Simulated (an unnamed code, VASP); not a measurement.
# Fe: VASP beside the unnamed code

File INCAR:

```
PREC = Accurate ; ENCUT = 600
EDIFF = 1E-7 ; ISMEAR = 0
SIGMA = 0.1 ; LREAL = F
LASPH = T ; NELM = 150
ALGO = Normal ; ISIF = 3
LWAVE = F ; LCHARG = F
ISPIN = 2 ; MAGMOM = 2.81 2.81
LORBIT = 11 ; LMAXMIX = 4
GGA = PS ; IBRION = 2
NSW = 90 ; EDIFFG = -0.04
```

File KPOINTS:

```
Automatic mesh
0
Gamma
  8 8 4
```

POSCAR

```
Fe
1.0
    2.4153734936      0.0000000000      0.0000000000
    1.2012560615      2.3586740141      0.0000000000
    0.0072576999     -0.0001609533      4.2730867543
Fe
2
Direct
    0.8630046300      0.7705153400      0.7500009000
    0.1369953700      0.2294846600      0.2499990900
```

Input for the unnamed code:

```yaml
crystal:
  lattice:
    - [2.4153734936, 0.0, 0.0]
    - [1.2012560615, 2.3586740141, 0.0]
    - [0.0072576999, -0.0001609533, 4.2730867543]
  atoms:
    - { symbol: Fe, position: [0.86300463, 0.77051534, 0.7500009], spin: 2.81 }
    - { symbol: Fe, position: [0.13699537, 0.22948466, 0.24999909], spin: 2.81 }
basis:
  ecutwfc: 420
kpoints:
  mp_grid: { grid: [8, 8, 4] }
hamiltonian:
  xc: pbesol
scf:
  occupations: { method: gaussian, width: 0.1 }
  lower_state_search: "off"
output:
  forces: true
  stress: true
  eigenvalues: true
  populations: true
magnetization:
  spin_polarized: true
relax:
  adjacent_minimum: "off"
  f_tol: 0.04
  max_steps: 70
  cell: { stress_tol: 0.4 }
```

Alike in both runs: task relaxation of cell and atoms; functional PBEsol; k mesh 8 × 8 × 4; occupations gaussian, width 0.1 eV; collinear spin.

```csv
,VASP,unnamed code
version,VASP 6.6.1,unnamed code
potentials or method,"VASP PAW PBE potentials, release 64 (Fe), cutoff 600 eV","scalar-relativistic, plane waves, PAW"
valence electrons in the cell,16,32
```

|  | VASP | unnamed code | unnamed code less VASP |
| --- | --- | --- | --- |
| gap on the k mesh at the Fermi level, each at its own relaxed structure (eV) | none | none | - |
| net moment per atom (μB) | 2.03 | 2.02 | -0.005 |
| size of the moment on the site where the two differ most (μB) | 2.01 | 2.06 | +0.043 |
| relaxed volume (Å³/atom) | 10.77 | 10.78 | +0.005 |
| relaxed cell length with the largest relative difference (Å) | 2.410 | 2.411 | +0.0011 |

VASP's potentials were made for PBE, not for PBEsol. Site moments also hang on the region over which each program counts them. A gap of «none» marks a metal or a gap that the smearing closes. VASP's potentials hold 16 valence electrons a cell and the unnamed code's 32, so a difference there can come from the potentials and not from the codes.

The k mesh is coarse, so the values compare programs but aren't converged.
